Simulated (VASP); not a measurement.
A run of VASP 6.6.1 is set up as follows.

The input INCAR:

```
SYSTEM = GaSb
PREC = Accurate
ENCUT = 520
EDIFF = 1E-7
ISMEAR = 0
SIGMA = 0.15
LREAL = .FALSE.
LASPH = .TRUE.
NELM = 80
ALGO = Normal
ISIF = 2
LWAVE = .FALSE.
LCHARG = .FALSE.
GGA = PE
NBANDS = 16
```

Contents of KPOINTS:

```
regular mesh
0
G
  16 16 16
  0 0 0
```

File POSCAR:

```
GaSb
1.0
   -2.5723000000      2.5723000000      1.5811567257
    2.5723000000     -2.5723000000      1.5811567257
    2.5723000000      2.5723000000     -1.5811567257
Ga Sb
1 1
Direct
    0.2500000000      0.7500000000      0.5000000000
    0.0000000000      0.0000000000      0.0000000000
```

Potentials or basis: VASP PAW PBE potentials, release 64 (Ga_d, Sb).

Launch:

```sh
$ cat potpaw_PBE.64/Ga_d/POTCAR potpaw_PBE.64/Sb/POTCAR > POTCAR
$ mpirun -np 1 vasp_std > vasp.out
```

Problem. What does it give for the band gap on the k mesh?

Solution. Zero (bands 9 and 10 overlap by 5.90 eV).

Problem. Predict the pressure.

Solution. 11.6 GPa.

Stress tensor (GPa, compression positive):
```
14.19  0.00  0.00
 0.00 14.19  0.00
 0.00  0.00  6.46
```

Caveat: the stress differs along the axes, from 6 to 14 GPa; spin-orbit coupling is left out, which moves the levels of the heavy elements.

The PBE single point behind this (2 atoms in its input) needed 1.9 min of wall time on one MPI rank of AMD EPYC 9R45 (Zen 5). The host was shared, so the time is rough.
